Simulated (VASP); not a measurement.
# CsI (Fm-3m) in VASP: notebook, part 2 of 2

VASP 6.6.1. Earlier steps stand in the parts before.

### Step 3. Single point, PBE

This run uses another cell than the first one, of 30.94 Å³/atom, 1.075 times its volume.

The input, INCAR:

```
SYSTEM = CsI
PREC = Accurate ; ENCUT = 500
EDIFF = 1E-6 ; ISMEAR = 0
SIGMA = 0.01 ; LREAL = .FALSE.
LASPH = .TRUE. ; NELM = 120
ALGO = Normal ; ISIF = 2
LWAVE = .FALSE. ; LCHARG = .FALSE.
GGA = PE ; NBANDS = 15
GGA_COMPAT = .FALSE.
```

The input, KPOINTS:

```
regular mesh
0
G
  6 6 6
  0 0 0
```

The input, POSCAR:

```
CsI
1.0
    0.0000000000      3.1394341601      3.1394341601
    3.1394341601      0.0000000000      3.1394341601
    3.1394341601      3.1394341601      0.0000000000
Cs I
1 1
Direct
    0.0000000000      0.0000000000      0.0000000000
    0.5000000000      0.5000000000      0.5000000000
```

Potentials or basis: VASP PAW PBE potentials, release 64 (Cs_sv, I).

Started as:

```sh
$ cat potpaw_PBE.64/Cs_sv/POTCAR potpaw_PBE.64/I/POTCAR > POTCAR
$ mpirun -np 1 vasp_std > vasp.out
```

OUTCAR:

```text
SYSTEM = CsI
   PREC = Accurate
   ENCUT = 500
   EDIFF = 1E-6
   ISMEAR = 0
   LREAL = .FALSE.
   LASPH = .TRUE.
   NELM = 120
   ISIF = 2
   GGA = PE

 ion  position               nearest neighbor table
   1  0.000  0.000  0.000-   2 3.14   2 3.14   2 3.14   2 3.14   2 3.14   2 3.14
   2  0.500  0.500  0.500-   1 3.14   1 3.14   1 3.14   1 3.14   1 3.14   1 3.14

  LATTYP: Found a face centered cubic cell.
 ALAT       =     6.2788683202

  Lattice vectors:

 A1 = (   0.0000000000,   3.1394341601,   3.1394341601)
 A2 = (   3.1394341601,   0.0000000000,   3.1394341601)
 A3 = (   3.1394341601,   3.1394341601,   0.0000000000)

Analysis of symmetry for initial positions (statically):
=====================================================================
 Subroutine PRICEL returns:
 Original cell was already a primitive cell.

 Routine SETGRP: Setting up the symmetry group for a
 face centered cubic supercell.

 Subroutine GETGRP returns: Found 48 space group operations
 (whereof 48 operations were pure point group operations)
 out of a pool of 48 trial point group operations.

The static configuration has the point symmetry O_h .

Analysis of symmetry for dynamics (positions and initial velocities):
=====================================================================
 Subroutine PRICEL returns:
 Original cell was already a primitive cell.

 Routine SETGRP: Setting up the symmetry group for a
 face centered cubic supercell.

 Subroutine GETGRP returns: Found 48 space group operations
 (whereof 48 operations were pure point group operations)
 out of a pool of 48 trial point group operations.

The dynamic configuration has the point symmetry O_h .

 Subroutine INISYM returns: Found 48 space group operations
 (whereof 48 operations are pure point group operations),
 and found     1 'primitive' translations

----------------------------------------------------------------------------------------

                                     Primitive cell

  volume of cell :      61.8848

  direct lattice vectors                    reciprocal lattice vectors
[... 108 lines left out ...]
   LRPA    =     F    only Hartree local field effects (RPA)
 non-spin polarized calculation
 Gauss-broadening in eV      SIGMA  =   0.01
  energy-cutoff  :      500.00
  volume of cell :       61.88
 maximum number of plane-waves:      1591
   NGX = 17   NGY = 17   NGZ = 17

 number of electron      15.9999999 magnetization

 Free energy of the ion-electron system (eV)
  ---------------------------------------------------
  ext. energy  EPLUGINS =         0.00000000
  ---------------------------------------------------
  free energy    TOTEN  =        -2.53418172 eV

  energy without entropy =       -2.53418172  energy(sigma->0) =       -2.53418172

 E-fermi :   4.7510     XC(G=0):  -9.5870

 val. band max:        4.6092379904   @ k =   0.5000   0.5000   0.0000
 cond. band min:       6.4666864850   @ k =   0.5000   0.5000   0.0000
 fundamental gap:      1.8574484945
 Fermi energy:         4.7510031537

 k-point     1 :       0.0000    0.0000    0.0000
  band No.  band energies     occupation
      1     -15.8174      2.00000
      2      -7.1750      2.00000
      3      -2.6148      2.00000
      4      -2.6148      2.00000
      5      -2.6148      2.00000
      6       3.9416      2.00000
      7       3.9416      2.00000
      8       3.9416      2.00000
      9       8.5888      0.00000
     10       8.5888      0.00000
     11       8.5888      0.00000
     12       9.7229      0.00000
     13       9.7957      0.00000
     14       9.7957      0.00000
[... 257 lines left out ...]
      2      -7.6094      2.00000
      3      -3.9424      2.00000
      4      -3.5045      2.00000
      5      -2.4708      2.00000
      6       2.8254      2.00000
      7       4.2519      2.00000
      8       4.4392      2.00000
      9       7.7514      0.00000
     10      10.6913      0.00000
     11      12.0353      0.00000
     12      13.0435      0.00000
     13      14.1002      0.00000
     14      14.6592      0.00000
     15      15.6023      0.00000

------------------------ aborting loop because EDIFF is reached ----------------------------------------

  FORCE on cell =-STRESS in cart. coord.  units (eV):
  Direction    XX          YY          ZZ          XY          YZ          ZX
  --------------------------------------------------------------------------------------
  -------------------------------------------------------------------------------------
  Total       12.1141116     12.1141116     12.1141116     -0.0000000      0.0000000     -0.0000000
  in kB      313.6303032    313.6303032    313.6303032     -0.0000000      0.0000000     -0.0000000
  external PRESSURE =     313.6303032 kB  Pullay stress =       0.0000000 kB

 VOLUME and BASIS-vectors are now :
 -----------------------------------------------------------------------------
  energy-cutoff  :      500.00
  volume of cell :       61.88
      direct lattice vectors                 reciprocal lattice vectors
     0.000000000  3.139434160  3.139434160    -0.159264369  0.159264369  0.159264369
     3.139434160  0.000000000  3.139434160     0.159264369 -0.159264369  0.159264369
     3.139434160  3.139434160  0.000000000     0.159264369  0.159264369 -0.159264369

 POSITION                                       TOTAL-FORCE (eV/Angst)
 -----------------------------------------------------------------------------------
      0.00000      0.00000      0.00000         0.000000     -0.000000     -0.000000
      3.13943      3.13943      3.13943        -0.000000      0.000000      0.000000
 -----------------------------------------------------------------------------------
    total drift:                                0.000000     -0.000000     -0.000000

  FREE ENERGIE OF THE ION-ELECTRON SYSTEM (eV)
  ---------------------------------------------------
  free  energy   TOTEN  =        -2.5341817202 eV

  energy  without entropy=       -2.5341817202  energy(sigma->0) =       -2.53418172
```

Run time: 18 s. Hardware: 1 thread of Intel Xeon 8259CL, shared host; peak memory 0.18 GiB.

What came out:

- Free energy: -2.5342 eV
- Pressure: 31.4 GPa
- Band gap on the k mesh: 1.86 eV, direct

Levels at points of the mesh, in eV from the valence-band top:
```
           k point  band 5  band 6  band 7  band 8  band 9  band 10  band 11  band 12
(0.00, 0.00, 0.00)   -7.22   -0.67   -0.67   -0.67    3.98     3.98     3.98     5.11
(0.50, 0.00, 0.00)   -6.27   -3.01   -2.32   -2.32    5.97     6.75     7.52     7.52
(0.50, 0.50, 0.00)   -7.87   -0.29   -0.29    0.00    1.86     6.72     7.73     9.14
```

Caveat: spin-orbit coupling is left out, which moves the levels of the heavy elements. Expect the measured gap to be larger: semilocal functionals such as PBE lack the derivative discontinuity.

### Step 4. Single point, PBE

This run uses another cell than the first one, of 34.02 Å³/atom, 1.181 times its volume.

The input, INCAR:

```
SYSTEM = CsI
PREC = Accurate
ENCUT = 500
EDIFF = 1E-6
ISMEAR = 0
SIGMA = 0.01
LREAL = .FALSE.
LASPH = .TRUE.
NELM = 120
ALGO = Normal
ISIF = 2
LWAVE = .FALSE.
LCHARG = .FALSE.
GGA = PE
NBANDS = 15
GGA_COMPAT = .FALSE.
```

The input, KPOINTS:

```
Automatic mesh
0
G
  6 6 6
  0 0 0
```

The input, POSCAR:

```
CsI
1.0
    0.0000000000      3.2401877704      3.2401877704
    3.2401877704      0.0000000000      3.2401877704
    3.2401877704      3.2401877704      0.0000000000
Cs I
1 1
Direct
    0.0000000000      0.0000000000      0.0000000000
    0.5000000000      0.5000000000      0.5000000000
```

Started as:

```sh
$ cat potpaw_PBE.64/Cs_sv/POTCAR potpaw_PBE.64/I/POTCAR > POTCAR
$ mpirun -np 1 vasp_std > vasp.out
```

It took 30 s on 1 thread of Intel Xeon 8259CL, shared host; peak memory 0.21 GiB.

It converged, with:

```yaml
Free_energy: -3.5309 eV
Pressure: 21.2 GPa
Band_gap_on_the_k_mesh: 2.63 eV, direct
```

Levels at points of the mesh, in eV from the valence-band top:
| k point | band 6 | band 7 | band 8 | band 9 | band 10 | band 11 |
| --- | --- | --- | --- | --- | --- | --- |
| (0.00, 0.00, 0.00) | -0.36 | -0.36 | -0.36 | 4.58 | 4.58 | 4.58 |
| (0.50, 0.00, 0.00) | -2.39 | -1.69 | -1.69 | 6.24 | 6.97 | 7.81 |
| (0.50, 0.50, 0.00) | -0.13 | -0.13 | 0.00 | 2.63 | 7.04 | 7.58 |

Caveat: spin-orbit coupling is left out, which moves the levels of the heavy elements. A k mesh can miss the band edges.

### Step 5. Single point, PBE

This run uses another cell than the first one, of 37.88 Å³/atom, 1.316 times its volume.

The input, INCAR:

```
PREC     = Accurate       # precision mode
ENCUT    = 500            # plane-wave cutoff, eV
EDIFF    = 1E-6           # SCF threshold, eV
ISMEAR   = 0              # smearing method
SIGMA    = 0.01           # smearing width, eV
LREAL    = False          # projectors in reciprocal space
LASPH    = True           # aspherical terms in the spheres
NELM     = 120            # most SCF steps
ALGO     = Normal         # electronic algorithm
ISIF     = 2              # what is computed and relaxed
LWAVE    = False          # write WAVECAR
LCHARG   = False          # write CHGCAR
GGA      = PE             # functional
NBANDS   = 15             # bands
GGA_COMPAT= False
```

The input, KPOINTS:

```
Automatic mesh
0
Gamma
  6 6 6
```

The input, POSCAR:

```
CsI
1.0
    0.0000000000      3.3584490967      3.3584490967
    3.3584490967      0.0000000000      3.3584490967
    3.3584490967      3.3584490967      0.0000000000
Cs I
1 1
Direct
    0.0000000000      0.0000000000      0.0000000000
    0.5000000000      0.5000000000      0.5000000000
```

Started as:

```sh
$ cat potpaw_PBE.64/Cs_sv/POTCAR potpaw_PBE.64/I/POTCAR > POTCAR
$ mpirun -np 1 vasp_std > vasp.out
```

Run time: 36 s. Hardware: 1 thread of Intel Xeon 8259CL, shared host; peak memory 0.21 GiB.

The run converged. Its results:

- Free energy: -4.3442 eV
- Pressure: 13.1 GPa
- Band gap on the k mesh: 3.34 eV, direct

Levels at points of the mesh, in eV from the valence-band top:
| k point | band 5 | band 6 | band 7 | band 8 | band 9 | band 10 | band 11 | band 12 |
| --- | --- | --- | --- | --- | --- | --- | --- | --- |
| (0.00, 0.00, 0.00) | -6.45 | -0.10 | -0.10 | -0.10 | 4.97 | 5.11 | 5.11 | 5.11 |
| (0.50, 0.00, 0.00) | -6.01 | -1.81 | -1.14 | -1.14 | 6.43 | 7.10 | 8.00 | 8.00 |
| (0.50, 0.50, 0.00) | -6.80 | 0.00 | 0.00 | 0.00 | 3.34 | 7.28 | 7.37 | 8.82 |

Caveat: spin-orbit coupling is left out, which moves the levels of the heavy elements.

### Step 6. Summary

| cell | gap on the mesh (eV) | pressure (GPa) |
| --- | --- | --- |
| a = 4.335 Å, angles 60.0°, 2 atoms | 1.17 | 41.5 |
| a = 4.440 Å, angles 60.0°, 2 atoms | 1.86 | 31.4 |
| a = 4.582 Å, angles 60.0°, 2 atoms | 2.63 | 21.2 |
| a = 4.750 Å, angles 60.0°, 2 atoms | 3.34 | 13.1 |

Alike in all rows: task single point; level PBE; potentials or basis VASP PAW PBE potentials, release 64 (Cs_sv, I); no spin polarisation; k mesh 6 × 6 × 6; cutoff (eV) 500; smearing gaussian 0.01 eV.

Caveats: spin-orbit coupling is left out, which moves the levels of the heavy elements.

Absolute energies hang on the potentials; compare differences alone.
